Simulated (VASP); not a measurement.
# PbO (rocksalt type) (Fm-3m) in VASP: notebook

PbO (rocksalt type) is run at these levels: PBE; tasks: electric field gradients.

Program: VASP 6.6.1. These are calculated values, not measurements. Logs are shortened: lines on timing, memory, paths and dates and some standing lists are left out, and cuts for length are marked.

### Step 1. The cell of the first run

The structure is cubic, space group Fm-3m (No. 225). The conventional cell has a = 5.265 Å, b = 5.265 Å, c = 5.265 Å, α = 90.00°, β = 90.00°, γ = 90.00°. Within 3.5 Å of Pb (site symmetry m-3m) lie 6 O at 2.63 Å. O (site symmetry m-3m) has 6 Pb at 2.63 Å within 3.5 Å.

### Step 2. Electric field gradients, PBE

Input file INCAR:

```
PREC = Accurate
ENCUT = 520
EDIFF = 1E-8
ISMEAR = -1
SIGMA = 0.05
LREAL = F
LASPH = T
NELM = 60
ALGO = Normal
ISIF = 2
LWAVE = F
LCHARG = F
GGA = PE
LEFG = T
NBANDS = 17
```

Input file KPOINTS:

```
regular mesh
0
Gamma
  12 12 12
```

Input file POSCAR:

```
PbO
1.0
    0.0000000000      2.6322970594      2.6322970594
    2.6322970594      0.0000000000      2.6322970594
    2.6322970594      2.6322970594      0.0000000000
Pb O
1 1
Direct
    0.0000000000      0.0000000000      0.0000000000
    0.5000000000      0.5000000000      0.5000000000
```

Potentials or basis: VASP PAW PBE potentials, release 64 (Pb_d, O).

On the command line:

```console
$ cat potpaw_PBE.64/Pb_d/POTCAR potpaw_PBE.64/O/POTCAR > POTCAR
$ mpirun -np 1 vasp_std > vasp.out
```

OUTCAR:

```text
PREC = Accurate
   ENCUT = 520
   EDIFF = 1E-8
   ISMEAR = -1
   LREAL = F
   LASPH = T
   NELM = 60
   ISIF = 2
   GGA = PE

 ion  position               nearest neighbor table
   1  0.000  0.000  0.000-   2 2.63   2 2.63   2 2.63   2 2.63   2 2.63   2 2.63
   2  0.500  0.500  0.500-   1 2.63   1 2.63   1 2.63   1 2.63   1 2.63   1 2.63

  LATTYP: Found a face centered cubic cell.
 ALAT       =     5.2645941188

  Lattice vectors:

 A1 = (   0.0000000000,   2.6322970594,   2.6322970594)
 A2 = (   2.6322970594,   0.0000000000,   2.6322970594)
 A3 = (   2.6322970594,   2.6322970594,   0.0000000000)

Analysis of symmetry for initial positions (statically):
=====================================================================
 Subroutine PRICEL returns:
 Original cell was already a primitive cell.

 Routine SETGRP: Setting up the symmetry group for a
 face centered cubic supercell.

 Subroutine GETGRP returns: Found 48 space group operations
 (whereof 48 operations were pure point group operations)
 out of a pool of 48 trial point group operations.

The static configuration has the point symmetry O_h .

Analysis of symmetry for dynamics (positions and initial velocities):
=====================================================================
 Subroutine PRICEL returns:
 Original cell was already a primitive cell.

 Routine SETGRP: Setting up the symmetry group for a
 face centered cubic supercell.

 Subroutine GETGRP returns: Found 48 space group operations
 (whereof 48 operations were pure point group operations)
 out of a pool of 48 trial point group operations.

The dynamic configuration has the point symmetry O_h .

 Subroutine INISYM returns: Found 48 space group operations
 (whereof 48 operations are pure point group operations),
 and found     1 'primitive' translations

----------------------------------------------------------------------------------------

                                     Primitive cell

  volume of cell :      36.4783

  direct lattice vectors                    reciprocal lattice vectors
     0.000000000  2.632297059  2.632297059    -0.189948166  0.189948166  0.189948166
[... 120 lines left out ...]
 maximum number of plane-waves:      1004
   NGX = 13   NGY = 13   NGZ = 13

 number of electron      20.0000008 magnetization

 Free energy of the ion-electron system (eV)
  ---------------------------------------------------
  ext. energy  EPLUGINS =         0.00000000
  ---------------------------------------------------
  free energy    TOTEN  =       -10.38653070 eV

  energy without entropy =      -10.38639546  energy(sigma->0) =      -10.38646308

 E-fermi :   6.4724     XC(G=0): -10.5155

 val. band max:        6.2159800102   @ k =   0.5000   0.0833   0.0000
 cond. band min:       6.6289874014   @ k =   0.5000   0.0000   0.0000
 fundamental gap:      0.4130073912
 Fermi energy:         6.4724153033

 k-point     1 :       0.0000    0.0000    0.0000
  band No.  band energies     occupation
      1     -11.2518      2.00000
      2     -10.1448      2.00000
      3     -10.1448      2.00000
      4     -10.1448      2.00000
      5     -10.0258      2.00000
      6     -10.0258      2.00000
[... 457 lines left out ...]
      4     -10.0783      2.00000
      5      -9.9890      2.00000
      6      -9.6729      2.00000
[... 9 lines left out ...]
     16      20.5281      0.00000
     17      22.2250      0.00000

 [... further k-points ...]

------------------------ aborting loop because EDIFF is reached ----------------------------------------

  FORCE on cell =-STRESS in cart. coord.  units (eV):
  Direction    XX          YY          ZZ          XY          YZ          ZX
  --------------------------------------------------------------------------------------
  -------------------------------------------------------------------------------------
  Total       -0.0135536     -0.0135536     -0.0135536      0.0000000     -0.0000000      0.0000000
  in kB       -0.5952933     -0.5952933     -0.5952933      0.0000000     -0.0000000      0.0000000
  external PRESSURE =      -0.5952933 kB  Pullay stress =       0.0000000 kB

 VOLUME and BASIS-vectors are now :
 -----------------------------------------------------------------------------
  energy-cutoff  :      520.00
  volume of cell :       36.48
      direct lattice vectors                 reciprocal lattice vectors
     0.000000000  2.632297059  2.632297059    -0.189948166  0.189948166  0.189948166
     2.632297059  0.000000000  2.632297059     0.189948166 -0.189948166  0.189948166
     2.632297059  2.632297059  0.000000000     0.189948166  0.189948166 -0.189948166

 POSITION                                       TOTAL-FORCE (eV/Angst)
 -----------------------------------------------------------------------------------
      0.00000      0.00000      0.00000        -0.000000      0.000000      0.000000
      2.63230      2.63230      2.63230         0.000000     -0.000000     -0.000000
 -----------------------------------------------------------------------------------
    total drift:                                0.000000      0.000000      0.000000

  FREE ENERGIE OF THE ION-ELECTRON SYSTEM (eV)
  ---------------------------------------------------
  free  energy   TOTEN  =       -10.3865307014 eV

  energy  without entropy=      -10.3863954600  energy(sigma->0) =      -10.38646308

 Electric field gradients (V/A^2)
---------------------------------------------------------------------
 ion       V_xx      V_yy      V_zz      V_xy      V_xz      V_yz
---------------------------------------------------------------------
   1      -0.000    -0.000     0.000    -0.001    -0.001    -0.001
   2      -0.000     0.000    -0.000     0.002     0.002     0.002
---------------------------------------------------------------------

 Electric field gradients after diagonalization (V/A^2)
 (convention: |V_zz| > |V_xx| > |V_yy|)
----------------------------------------------------------------------
 ion       V_xx      V_yy      V_zz     asymmetry (V_yy - V_xx)/ V_zz
----------------------------------------------------------------------
   1       0.001     0.001    -0.001       0.000
   2      -0.002    -0.002     0.003       0.000
----------------------------------------------------------------------

           NMR quadrupolar parameters

 Cq : quadrupolar parameter    Cq=e*Q*V_zz/h
 eta: asymmetry parameters     (V_yy - V_xx)/ V_zz
 Q  : nuclear electric quadrupole moment in mb (millibarn)
----------------------------------------------------------------------
 ion       Cq(MHz)       eta       Q (mb)
----------------------------------------------------------------------
   1      -0.000       0.000       1.000
   2       0.000       0.000       1.000
----------------------------------------------------------------------
```

OSZICAR:

```text
N       E                     dE             d eps       ncg     rms          rms(c)
DAV:   1     0.172116001528E+03    0.17212E+03   -0.10423E+04  2474   0.140E+03
DAV:   2     0.475734384271E+00   -0.17164E+03   -0.16344E+03  2642   0.352E+02
DAV:   3    -0.123805390131E+02   -0.12856E+02   -0.12783E+02  3096   0.103E+02
DAV:   4    -0.126319840173E+02   -0.25145E+00   -0.25131E+00  3150   0.152E+01
DAV:   5    -0.126398713447E+02   -0.78873E-02   -0.78867E-02  3395   0.261E+00    0.870E+00
DAV:   6    -0.107468194999E+02    0.18931E+01   -0.16008E+01  3406   0.274E+01    0.542E+00
DAV:   7    -0.104051348004E+02    0.34168E+00   -0.24186E+00  3075   0.122E+01    0.150E+00
DAV:   8    -0.104624393654E+02   -0.57305E-01   -0.59428E-01  2854   0.759E+00    0.183E+00
DAV:   9    -0.103858668992E+02    0.76572E-01   -0.14715E-01  3037   0.465E+00    0.213E-01
DAV:  10    -0.103867931317E+02   -0.92623E-03   -0.10225E-02  2764   0.759E-01    0.152E-01
DAV:  11    -0.103865466296E+02    0.24650E-03   -0.92175E-04  2915   0.223E-01    0.315E-02
DAV:  12    -0.103865288644E+02    0.17765E-04   -0.67763E-05  3063   0.753E-02    0.512E-03
DAV:  13    -0.103865303517E+02   -0.14872E-05   -0.40911E-06  3195   0.176E-02    0.419E-03
DAV:  14    -0.103865306824E+02   -0.33074E-06   -0.12233E-06  2703   0.829E-03    0.795E-04
DAV:  15    -0.103865306837E+02   -0.12997E-08   -0.10702E-07  3207   0.276E-03    0.233E-04
DAV:  16    -0.103865306952E+02   -0.11527E-07   -0.11569E-08  1915   0.116E-03    0.269E-04
DAV:  17    -0.103865307014E+02   -0.61955E-08   -0.79041E-09  1396   0.919E-04
   1 F= -.10386531E+02 E0= -.10386463E+02  d E =-.135241E-03
```

stdout:

```text
POSCAR found type information on POSCAR PbO
 POSCAR found :  2 types and       2 ions
 scaLAPACK will be used
 LDA part: xc-table for (Slater+PW92), standard interpolation
 POSCAR, INCAR and KPOINTS ok, starting setup
 FFT: planning ... GRIDC
 FFT: planning ... GRID_SOFT
 FFT: planning ... GRID
 WAVECAR not read
 entering main loop
ion   1

ion   2
```

It took 22 s on 1 thread of Intel Xeon 6975P-C (Granite Rapids), shared host; peak memory 0.18 GiB.

What came out:

```
Free energy            : -10.3865 eV
Pressure               : -0.1 GPa
Band gap on the k mesh : 0.41 eV, indirect (least direct gap 0.45 eV)
```

Levels at points of the mesh, in eV from the valence-band top:
| k point | band 6 | band 7 | band 8 | band 9 | band 10 | band 11 | band 12 | band 13 | band 14 | band 15 |
| --- | --- | --- | --- | --- | --- | --- | --- | --- | --- | --- |
| (0.00, 0.00, 0.00) | -16.24 | -7.46 | -2.25 | -2.25 | -2.25 | 8.14 | 8.14 | 8.14 | 10.41 | 11.36 |
| (0.50, 0.00, 0.00) | -16.19 | -8.37 | -1.87 | -1.87 | -0.04 | 0.41 | 4.97 | 4.97 | 10.04 | 14.08 |
| (0.50, 0.50, 0.00) | -15.22 | -6.04 | -5.11 | -3.23 | -3.23 | 4.00 | 6.22 | 6.22 | 6.62 | 13.95 |

Caveat: without QUAD_EFG the Cq values of the log hold for a quadrupole moment of 1 mb, not for the nuclei; spin-orbit coupling is left out, which moves the levels of the heavy elements. A k mesh can miss the band edges.

### Step 3. Electric field gradients, PBE (volume scaled by 1.03)

Input file INCAR:

```
PREC = Accurate
ENCUT = 520
EDIFF = 1E-8
ISMEAR = -1
SIGMA = 0.05
LREAL = False
LASPH = True
NELM = 60
ALGO = Normal
ISIF = 2
LWAVE = False
LCHARG = False
GGA = PE
LEFG = True
NBANDS = 17
```

Input file KPOINTS:

```
Automatic mesh
0
Gamma
  12 12 12
```

Input file POSCAR:

```
PbO
1.0
    0.0000000000      2.6583611016      2.6583611016
    2.6583611016      0.0000000000      2.6583611016
    2.6583611016      2.6583611016      0.0000000000
Pb O
1 1
Direct
    0.0000000000      0.0000000000      0.0000000000
    0.5000000000      0.5000000000      0.5000000000
```

Potentials or basis: VASP PAW PBE potentials, release 64 (Pb_d, O).

On the command line:

```console
$ cat potpaw_PBE.64/Pb_d/POTCAR potpaw_PBE.64/O/POTCAR > POTCAR
$ mpirun -np 1 vasp_std > vasp.out
```

OUTCAR:

```text
PREC = Accurate
   ENCUT = 520
   EDIFF = 1E-8
   ISMEAR = -1
   LREAL = False
   LASPH = True
   NELM = 60
   ISIF = 2
   GGA = PE

 ion  position               nearest neighbor table
   1  0.000  0.000  0.000-   2 2.66   2 2.66   2 2.66   2 2.66   2 2.66   2 2.66
   2  0.500  0.500  0.500-   1 2.66   1 2.66   1 2.66   1 2.66   1 2.66   1 2.66

  LATTYP: Found a face centered cubic cell.
 ALAT       =     5.3167222032

  Lattice vectors:

 A1 = (   0.0000000000,   2.6583611016,   2.6583611016)
 A2 = (   2.6583611016,   0.0000000000,   2.6583611016)
 A3 = (   2.6583611016,   2.6583611016,   0.0000000000)

Analysis of symmetry for initial positions (statically):
[... 689 lines left out ...]
  free  energy   TOTEN  =       -10.3787645640 eV

  energy  without entropy=      -10.3785892733  energy(sigma->0) =      -10.37867692

 Electric field gradients (V/A^2)
---------------------------------------------------------------------
 ion       V_xx      V_yy      V_zz      V_xy      V_xz      V_yz
---------------------------------------------------------------------
   1      -0.000     0.000     0.000    -0.000    -0.000    -0.000
   2      -0.000     0.000     0.000     0.003     0.003     0.003
---------------------------------------------------------------------

 Electric field gradients after diagonalization (V/A^2)
 (convention: |V_zz| > |V_xx| > |V_yy|)
----------------------------------------------------------------------
 ion       V_xx      V_yy      V_zz     asymmetry (V_yy - V_xx)/ V_zz
----------------------------------------------------------------------
   1       0.000     0.000    -0.000       0.000
   2      -0.003    -0.003     0.005       0.000
----------------------------------------------------------------------

           NMR quadrupolar parameters

 Cq : quadrupolar parameter    Cq=e*Q*V_zz/h
 eta: asymmetry parameters     (V_yy - V_xx)/ V_zz
 Q  : nuclear electric quadrupole moment in mb (millibarn)
----------------------------------------------------------------------
 ion       Cq(MHz)       eta       Q (mb)
----------------------------------------------------------------------
   1      -0.000       0.000       1.000
   2       0.000       0.000       1.000
----------------------------------------------------------------------
```

OSZICAR:

```text
N       E                     dE             d eps       ncg     rms          rms(c)
DAV:   1     0.169019552323E+03    0.16902E+03   -0.10384E+04  2480   0.140E+03
DAV:   2     0.108419863609E+00   -0.16891E+03   -0.16093E+03  2604   0.351E+02
DAV:   3    -0.124115515664E+02   -0.12520E+02   -0.12448E+02  3001   0.102E+02
DAV:   4    -0.126699043545E+02   -0.25835E+00   -0.25821E+00  3171   0.154E+01
DAV:   5    -0.126778205125E+02   -0.79162E-02   -0.79155E-02  3421   0.263E+00    0.876E+00
DAV:   6    -0.107738038789E+02    0.19040E+01   -0.16663E+01  3365   0.272E+01    0.566E+00
DAV:   7    -0.103991268136E+02    0.37468E+00   -0.26763E+00  3021   0.123E+01    0.152E+00
DAV:   8    -0.104733649915E+02   -0.74238E-01   -0.70767E-01  2856   0.827E+00    0.193E+00
DAV:   9    -0.103778393738E+02    0.95526E-01   -0.20951E-01  3030   0.536E+00    0.221E-01
DAV:  10    -0.103789493949E+02   -0.11100E-02   -0.12390E-02  2732   0.833E-01    0.133E-01
DAV:  11    -0.103787909486E+02    0.15845E-03   -0.80073E-04  3084   0.200E-01    0.369E-02
DAV:  12    -0.103787620934E+02    0.28855E-04   -0.10009E-04  2952   0.902E-02    0.550E-03
DAV:  13    -0.103787643982E+02   -0.23048E-05   -0.88934E-06  3210   0.272E-02    0.499E-03
DAV:  14    -0.103787645756E+02   -0.17746E-06   -0.19014E-06  2994   0.102E-02    0.988E-04
DAV:  15    -0.103787645616E+02    0.14035E-07   -0.18836E-07  3160   0.368E-03    0.237E-04
DAV:  16    -0.103787645640E+02   -0.24188E-08   -0.23218E-08  2120   0.159E-03
   1 F= -.10378765E+02 E0= -.10378677E+02  d E =-.175291E-03
```

Run time: 22 s. Hardware: 1 thread of Intel Xeon 6975P-C (Granite Rapids), shared host; peak memory 0.18 GiB.

What came out:

```
Free energy            : -10.3788 eV
Pressure               : -2.5 GPa
Band gap on the k mesh : 0.35 eV, direct
```

Caveat: without QUAD_EFG the Cq values of the log hold for a quadrupole moment of 1 mb, not for the nuclei; spin-orbit coupling is left out, which moves the levels of the heavy elements. A k mesh can miss the band edges.

### Step 4. Electric field gradients, PBE (volume scaled by 1.06)

Input file INCAR:

```
ALGO = Normal
EDIFF = 1E-8
ENCUT = 520
GGA = PE
ISIF = 2
ISMEAR = -1
LASPH = T
LCHARG = F
LEFG = T
LREAL = F
LWAVE = F
NBANDS = 17
NELM = 100
PREC = Accurate
SIGMA = 0.05
```

Input file KPOINTS:

```
k-points
0
Gamma
  12 12 12
```

Input file POSCAR:

```
PbO
1.0
    0.0000000000      2.6839238342      2.6839238342
    2.6839238342      0.0000000000      2.6839238342
    2.6839238342      2.6839238342      0.0000000000
Pb O
1 1
Direct
    0.0000000000      0.0000000000      0.0000000000
    0.5000000000      0.5000000000      0.5000000000
```

Potentials or basis: VASP PAW PBE potentials, release 64 (Pb_d, O).

On the command line:

```console
$ cat potpaw_PBE.64/Pb_d/POTCAR potpaw_PBE.64/O/POTCAR > POTCAR
$ mpirun -np 1 vasp_std > vasp.out
```

OUTCAR:

```text
EDIFF = 1E-8
   ENCUT = 520
   GGA = PE
   ISIF = 2
   ISMEAR = -1
   LASPH = T
   LREAL = F
   NELM = 100
   PREC = Accurate

 ion  position               nearest neighbor table
   1  0.000  0.000  0.000-   2 2.68   2 2.68   2 2.68   2 2.68   2 2.68   2 2.68
   2  0.500  0.500  0.500-   1 2.68   1 2.68   1 2.68   1 2.68   1 2.68   1 2.68

  LATTYP: Found a face centered cubic cell.
 ALAT       =     5.3678476684

  Lattice vectors:

 A1 = (   0.0000000000,   2.6839238342,   2.6839238342)
 A2 = (   2.6839238342,   0.0000000000,   2.6839238342)
[... 691 lines left out ...]
  ---------------------------------------------------
  free  energy   TOTEN  =       -10.3558676403 eV

  energy  without entropy=      -10.3556343045  energy(sigma->0) =      -10.35575097

 Electric field gradients (V/A^2)
---------------------------------------------------------------------
 ion       V_xx      V_yy      V_zz      V_xy      V_xz      V_yz
---------------------------------------------------------------------
   1      -0.000     0.000    -0.000     0.000     0.000     0.000
   2      -0.000    -0.000     0.000     0.003     0.003     0.003
---------------------------------------------------------------------

 Electric field gradients after diagonalization (V/A^2)
 (convention: |V_zz| > |V_xx| > |V_yy|)
----------------------------------------------------------------------
 ion       V_xx      V_yy      V_zz     asymmetry (V_yy - V_xx)/ V_zz
----------------------------------------------------------------------
   1      -0.000    -0.000     0.001       0.000
   2      -0.003    -0.003     0.007       0.000
----------------------------------------------------------------------

           NMR quadrupolar parameters

 Cq : quadrupolar parameter    Cq=e*Q*V_zz/h
 eta: asymmetry parameters     (V_yy - V_xx)/ V_zz
 Q  : nuclear electric quadrupole moment in mb (millibarn)
----------------------------------------------------------------------
 ion       Cq(MHz)       eta       Q (mb)
----------------------------------------------------------------------
   1       0.000       0.000       1.000
   2       0.000       0.000       1.000
----------------------------------------------------------------------
```

Wall time 21 s (1 thread of Intel Xeon 6975P-C (Granite Rapids), shared host); peak memory 0.18 GiB.

Results:

| Property | Result |
| --- | --- |
| Free energy | -10.3559 eV |
| Pressure | -4.5 GPa |
| Band gap on the k mesh | 0.26 eV, direct |

Caveat: without QUAD_EFG the Cq values of the log hold for a quadrupole moment of 1 mb, not for the nuclei; spin-orbit coupling is left out, which moves the levels of the heavy elements. A k mesh can miss the band edges.

### Step 5. The runs side by side

| cell | gap on the mesh (eV) | pressure (GPa) |
| --- | --- | --- |
| a = 3.723 Å, angles 60.0°, 2 atoms | 0.41 | -0.1 |
| a = 3.759 Å, angles 60.0°, 2 atoms | 0.35 | -2.5 |
| a = 3.796 Å, angles 60.0°, 2 atoms | 0.26 | -4.5 |

Alike in all rows: task electric field gradients; level PBE; potentials or basis VASP PAW PBE potentials, release 64 (Pb_d, O); no spin polarisation; k mesh 12 × 12 × 12; cutoff (eV) 520; smearing fermi-dirac 0.05 eV.

Caveats: spin-orbit coupling is left out, which moves the levels of the heavy elements.

Absolute energies hang on the potentials; compare differences alone.
